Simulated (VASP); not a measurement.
Input of a VASP 6.6.1 run:

File INCAR:

```
SYSTEM = MoS2
PREC = Accurate
ENCUT = 400
EDIFF = 1E-6
ISMEAR = 0
SIGMA = 0.04
LREAL = .FALSE.
LASPH = .TRUE.
NELM = 120
ALGO = Normal
ISIF = 2
LWAVE = .FALSE.
LCHARG = .FALSE.
LDIPOL = .TRUE.
IDIPOL = 3
DIPOL = 0.5 0.5 0.426
NBANDS = 20
GGA_COMPAT = .FALSE.
NELMDL = -8
```

Contents of KPOINTS:

```
Automatic mesh
0
G
  12 12 1
  0 0 0
```

Contents of POSCAR:

```
MoS2
1.0
    3.1494500013      0.0000000000      0.0000000000
   -1.5747250007      2.7275037091      0.0000000000
    0.0000000000      0.0000000000     21.1200000000
S Mo
2 1
Direct
    0.6666666667      0.3333333333      0.3533041928
    0.6666666667      0.3333333333      0.4995090706
    0.3333333333      0.6666666667      0.4263574106
```

Potentials or basis: VASP PAW LDA potentials, release 64 (S, Mo_sv).

Command:

```bash
$ cat potpaw_LDA.64/S/POTCAR potpaw_LDA.64/Mo_sv/POTCAR > POTCAR
$ mpirun -np 1 vasp_std > vasp.out
```

**Question.** Predict the band gap on the k mesh.

**Answer.** 1.74 eV (least direct gap 1.76 eV).

**Question.** Estimate the largest force.

**Answer.** 0.033 eV/Å.

Forces in eV/Å, atoms in the order of the input:
```
S    0.000  0.000 -0.005
S    0.000  0.000 -0.027
Mo   0.000  0.000  0.033
```

Time and hardware: the LDA single point behind this (3 atoms in its input) took 81 s on one MPI rank of Intel Xeon (Emerald Rapids). The host was shared with other jobs.
